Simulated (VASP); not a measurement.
# Ti in VASP: single point with PBE

Aim: the single point of Ti with PBE.

All numbers are computed with VASP 6.6.1; they aren't measurements. Logs are shortened: lines on timing, memory, paths and dates and some standing lists are left out, and cuts for length are marked.

### 1 The cell of the first run

The cell holds a slab with vacuum, 3 atoms: a = 2.910 Å, b = 2.910 Å, c = 28.858 Å, α = 90.00°, β = 90.00°, γ = 120.00°.

### 2 Single point, PBE

Contents of INCAR:

```
SYSTEM = Ti
ALGO = Normal
DIPOL = 0.5 0.5 0.322
EDIFF = 1E-6
ENCUT = 400
GGA = PE
GGA_COMPAT = .FALSE.
IDIPOL = 3
ISIF = 2
ISMEAR = 1
LASPH = .TRUE.
LCHARG = .FALSE.
LDIPOL = .TRUE.
LREAL = .FALSE.
LWAVE = .FALSE.
NBANDS = 25
NELM = 120
NELMDL = -8
PREC = Accurate
SIGMA = 0.1
```

Contents of KPOINTS:

```
k-points
0
G
  15 15 1
  0 0 0
```

Contents of POSCAR:

```
Ti
1.0
    2.9095560889      0.0000000000      0.0000000000
   -1.4547780444      2.5197494867      0.0000000000
    0.0000000000      0.0000000000     28.8576190008
Ti
3
Direct
    0.6666666667      0.3333333333      0.2425702550
    0.3333333333      0.6666666667      0.3187516882
    0.6666666667      0.3333333333      0.4034608087
```

Potentials or basis: VASP PAW PBE potentials, release 64 (Ti_sv).

Run with:

```
> cat potpaw_PBE.64/Ti_sv/POTCAR > POTCAR
> mpirun -np 1 vasp_std > vasp.out
```

OUTCAR:

```text
SYSTEM = Ti
   EDIFF = 1E-6
   ENCUT = 400
   GGA = PE
   ISIF = 2
   ISMEAR = 1
   LASPH = .TRUE.
   LREAL = .FALSE.
   NELM = 120
   NELMDL = -8
   PREC = Accurate

 ion  position               nearest neighbor table
   1  0.667  0.333  0.243-   2 2.77   2 2.77   2 2.77
   2  0.333  0.667  0.319-   1 2.77   1 2.77   1 2.77
   3  0.667  0.333  0.403-

  LATTYP: Found a hexagonal cell.
 ALAT       =     2.9095560889
 C/A-ratio  =     9.9182205529

  Lattice vectors:

 A1 = (   2.9095560889,   0.0000000000,   0.0000000000)
 A2 = (  -1.4547780444,   2.5197494867,   0.0000000000)
 A3 = (   0.0000000000,   0.0000000000,  28.8576190008)

Analysis of symmetry for initial positions (statically):
=====================================================================
 Subroutine PRICEL returns:
 Original cell was already a primitive cell.

 Routine SETGRP: Setting up the symmetry group for a
 hexagonal supercell.

 Subroutine GETGRP returns: Found  6 space group operations
 (whereof  6 operations were pure point group operations)
 out of a pool of 24 trial point group operations.

The static configuration has the point symmetry C_3v.

Analysis of symmetry for dynamics (positions and initial velocities):
=====================================================================
 Subroutine PRICEL returns:
 Original cell was already a primitive cell.

 Routine SETGRP: Setting up the symmetry group for a
 hexagonal supercell.

 Subroutine GETGRP returns: Found  6 space group operations
 (whereof  6 operations were pure point group operations)
 out of a pool of 24 trial point group operations.

The dynamic configuration has the point symmetry C_3v.

 Subroutine INISYM returns: Found  6 space group operations
 (whereof  6 operations are pure point group operations),
 and found     1 'primitive' translations

----------------------------------------------------------------------------------------

                                     Primitive cell

  volume of cell :     211.5654

  direct lattice vectors                    reciprocal lattice vectors
     2.909556089  0.000000000  0.000000000     0.343695041  0.198432425  0.000000000
    -1.454778044  2.519749487  0.000000000     0.000000000  0.396864849  0.000000000
     0.000000000  0.000000000 28.857619001     0.000000000  0.000000000  0.034652894

  length of vectors
     2.909556089  2.909556089 28.857619001     0.396864849  0.396864849  0.034652894

  position of ions in fractional coordinates (direct lattice)
     0.666666667  0.333333333  0.242570255
     0.333333333  0.666666667  0.318751688
     0.666666667  0.333333333  0.403460809

  ion indices of the primitive-cell ions
   primitive index   ion index
                 1           1
                 2           2
                 3           3

----------------------------------------------------------------------------------------

 KPOINTS: k-points

Automatic generation of k-mesh.
 Grid dimensions read from file:
 generate k-points for:   15   15    1

 Generating k-lattice:

  Cartesian coordinates                     Fractional coordinates (reciprocal lattice)
     0.022913003  0.013228828  0.000000000     0.066666667 -0.000000000  0.000000000
     0.000000000  0.026457657  0.000000000     0.000000000  0.066666667  0.000000000
     0.000000000  0.000000000  0.034652894     0.000000000  0.000000000  1.000000000

  Length of vectors
     0.026457657  0.026457657  0.034652894

  Shift w.r.t. Gamma in fractional coordinates (k-lattice)
     0.000000000  0.000000000  0.000000000

 Subroutine IBZKPT returns following result:
 ===========================================

 Found     27 irreducible k-points:

 Following reciprocal coordinates:
            Coordinates               Weight
  0.000000  0.000000  0.000000      1.000000
  0.066667  0.000000  0.000000      6.000000
  0.133333  0.000000  0.000000      6.000000
  0.200000  0.000000  0.000000      6.000000
  0.266667  0.000000  0.000000      6.000000
  0.333333  0.000000  0.000000      6.000000
[... 16 lines left out ...]
  0.333333  0.200000  0.000000     12.000000
  0.400000  0.200000  0.000000      6.000000
 [... further k-points ...]
   k-points           NKPTS =     27   k-points in BZ     NKDIM =     27   number of bands    NBANDS=     25
   number of dos      NEDOS =    301   number of ions     NIONS =      3
   total plane-waves  NPLWV =  76800
   dimension x,y,z NGX =    20 NGY =   20 NGZ =  192
   dimension x,y,z NGXF=    40 NGYF=   40 NGZF=  384
   ions per type =               3
   NGX,Y,Z   is equivalent  to a cutoff of  11.43, 11.43, 11.06 a.u.
   NGXF,Y,Z  is equivalent  to a cutoff of  22.86, 22.86, 22.12 a.u.
 SYSTEM =  Ti
   PREC   = accura    normal or accurate (medium, high low for compatibility)
   ISTART =      0    job   : 0-new  1-cont  2-samecut
   ICHARG =      2    charge: 1-file 2-atom 10-const
   ISPIN  =      1    spin polarized calculation?
   LNONCOLLINEAR =      F non collinear calculations
   LSORBIT =      F    spin-orbit coupling
   LASPH  =      T    aspherical Exc in radial PAW
   ENCUT  =  400.0 eV  29.40 Ry    5.42 a.u.   4.74  4.74 47.06*2*pi/ulx,y,z
   NELM   =    120;   NELMIN=  2; NELMDL= -8     # of ELM steps
   EDIFF  = 0.1E-05   stopping-criterion for ELM
   LREAL  =      F    real-space projection
   EDIFFG = 0.1E-04   stopping-criterion for IOM
   NSW    =      0    number of steps for IOM
   IBRION =     -1    ionic relax: 0-MD 1-quasi-New 2-CG
   NFREE  =      0    steps in history (QN), initial steepest desc. (CG)
   ISIF   =      2    stress and relaxation
   ISYM   =      2    0-nonsym 1-usesym 2-fastsym
   POTIM  = 0.5000    time-step for ionic-motion
   TEBEG  =    0.0;   TEEND  =   0.0 temperature during run
   PSTRESS=    0.0 pullay stress
   NELECT =      36.0000    total number of electrons
   NUPDOWN=      -1.0000    fix difference up-down
   EMIN   =  10.00;   EMAX   =-10.00  energy-range for DOS
   EFERMI =   0.00;   METHOD = LEGACY
   ISMEAR =     1;   SIGMA  =   0.10  broadening in eV -4-tet -1-fermi 0-gaus
   EFERMI_NEDOS =   21; number of points for ismear=-14 and -15
   IALGO  =     38    algorithm
   IMIX   =      4    mixing-type and parameters
     AMIX     =   0.40;   BMIX     =  1.00
     AMIX_MAG =   1.60;   BMIX_MAG =  1.00
  volume/ion in A,a.u.               =      70.52       475.90
  Fermi-wavevector in a.u.,A,eV,Ry     =   0.907181  1.714324 11.197297  0.822978
  Thomas-Fermi vector in A             =   2.030958
   LORBIT       =      0    0 simple, 1 ext, 2 COOP (PROOUT), +10 PAW based schemes
   GGA     = PE    functional components
   LHFCALC =     F    Hartree Fock is set to
   AEXX    =    0.0000 exact exchange contribution
   IVDW    =     0    specifies the selected vdW correction
   LEPSILON=     F    determine dielectric tensor
   LRPA    =     F    only Hartree local field effects (RPA)
 non-spin polarized calculation
 Methfessel and Paxton  Order N= 1 SIGMA  =   0.10
  energy-cutoff  :      400.00
  volume of cell :      211.57
 maximum number of plane-waves:      3887
 NGX is ok and might be reduce to    20

 dipolmoment           0.000000      0.000000      0.005748 electrons x Angstroem

 number of electron      35.9999996 magnetization

 dipolmoment           0.000000      0.000000     -0.003726 electrons x Angstroem

 Free energy of the ion-electron system (eV)
  ---------------------------------------------------
  ext. energy  EPLUGINS =         0.00000000
  ---------------------------------------------------
  free energy    TOTEN  =       -21.57634641 eV

  energy without entropy =      -21.57273733  energy(sigma->0) =      -21.57514339

 E-fermi :  -1.1370     XC(G=0):  -3.5495

 val. band max:       -1.1402023918   @ k =   0.4000   0.0667   0.0000
 cond. band min:      -1.1354664685   @ k =   0.4000   0.0000   0.0000
 fundamental gap:      0.0047359233
 Fermi energy:        -1.1370202279

 k-point     1 :       0.0000    0.0000    0.0000
  band No.  band energies     occupation
      1     -58.0026      2.00000
      2     -57.9343      2.00000
      3     -57.7009      2.00000
      4     -34.4459      2.00000
      5     -34.3066      2.00000
      6     -33.9389      2.00000
[... 17 lines left out ...]
     24      -0.0119     -0.00000
     25      -0.0119     -0.00000

 k-point     2 :       0.0667    0.0000    0.0000
  band No.  band energies     occupation
      1     -57.9990      2.00000
      2     -57.9303      2.00000
      3     -57.6979      2.00000
      4     -34.4388      2.00000
      5     -34.3049      2.00000
      6     -33.9620      2.00000
[... 17 lines left out ...]
     24      -0.0030     -0.00000
     25       0.0631     -0.00000

 k-point     3 :       0.1333    0.0000    0.0000
  band No.  band energies     occupation
      1     -57.9890      2.00000
      2     -57.9191      2.00000
      3     -57.6897      2.00000
      4     -34.4189      2.00000
      5     -34.3008      2.00000
      6     -34.0259      2.00000
[... 17 lines left out ...]
     24       0.0257     -0.00000
     25       0.2803     -0.00000

 k-point     4 :       0.2000    0.0000    0.0000
  band No.  band energies     occupation
      1     -57.9743      2.00000
      2     -57.9026      2.00000
      3     -57.6775      2.00000
      4     -34.3900      2.00000
      5     -34.2978      2.00000
      6     -34.1174      2.00000
[... 17 lines left out ...]
     24       0.3659     -0.00000
     25       0.6241     -0.00000
[... 477 lines left out ...]
 k-point    22 :       0.2667    0.2000    0.0000
  band No.  band energies     occupation
      1     -57.9254      2.00000
      2     -57.8474      2.00000
      3     -57.6373      2.00000
      4     -34.3636      2.00000
      5     -34.3272      2.00000
      6     -34.3098      2.00000
[... 17 lines left out ...]
     24       0.9930      0.00000
     25       1.2608      0.00000

 k-point    23 :       0.3333    0.2000    0.0000
  band No.  band energies     occupation
      1     -57.9172      2.00000
      2     -57.8380      2.00000
      3     -57.6305      2.00000
      4     -34.3863      2.00000
      5     -34.3555      2.00000
      6     -34.3151      2.00000
[... 17 lines left out ...]
     24       1.2937      0.00000
     25       1.4798      0.00000

 k-point    24 :       0.4000    0.2000    0.0000
  band No.  band energies     occupation
      1     -57.9143      2.00000
      2     -57.8347      2.00000
      3     -57.6282      2.00000
      4     -34.3948      2.00000
      5     -34.3661      2.00000
      6     -34.3163      2.00000
[... 17 lines left out ...]
     24       1.4274      0.00000
     25       1.5892      0.00000

 [... further k-points ...]

------------------------ aborting loop because EDIFF is reached ----------------------------------------

 vacuum level on the upper side and lower side of the slab       (xc-potential included)        -0.050         0.040

  FORCE on cell =-STRESS in cart. coord.  units (eV):
  Direction    XX          YY          ZZ          XY          YZ          ZX
  --------------------------------------------------------------------------------------
  -------------------------------------------------------------------------------------
  Total       -1.3328371     -1.3328371     -1.3887836     -0.0000000      0.0000000     -0.0000000
  in kB      -10.0935299    -10.0935299    -10.5172108     -0.0000000      0.0000000     -0.0000000
  external PRESSURE =     -10.2347568 kB  Pullay stress =       0.0000000 kB

 VOLUME and BASIS-vectors are now :
 -----------------------------------------------------------------------------
  energy-cutoff  :      400.00
  volume of cell :      211.57
      direct lattice vectors                 reciprocal lattice vectors
     2.909556089  0.000000000  0.000000000     0.343695041  0.198432425  0.000000000
    -1.454778044  2.519749487  0.000000000     0.000000000  0.396864849  0.000000000
     0.000000000  0.000000000 28.857619001     0.000000000  0.000000000  0.034652894

 POSITION                                       TOTAL-FORCE (eV/Angst)
 -----------------------------------------------------------------------------------
      1.45478      0.83992      7.00000         0.000000      0.000000     -0.023448
     -0.00000      1.67983      9.19841        -0.000000      0.000000      0.490686
      1.45478      0.83992     11.64292        -0.000000      0.000000     -0.467238
 -----------------------------------------------------------------------------------
    total drift:                                0.000000     -0.000000      0.000643

  FREE ENERGIE OF THE ION-ELECTRON SYSTEM (eV)
  ---------------------------------------------------
  free  energy   TOTEN  =       -21.5763464143 eV

  energy  without entropy=      -21.5727373335  energy(sigma->0) =      -21.57514339

 vacuum level on the upper side and lower side of the slab         3.170         3.262
```

It took 3.6 min on 1 thread of Intel Xeon 8481C, shared host; peak memory 0.29 GiB.

Results:

* Free energy: -21.5763 eV
* Largest force: 0.491 eV/Å
* Band gap on the k mesh: zero (bands 18 and 19 overlap by 0.69 eV)

Forces in eV/Å, atoms in the order of the input:
```
Ti   0.000  0.000 -0.023
Ti   0.000  0.000  0.491
Ti   0.000  0.000 -0.467
```
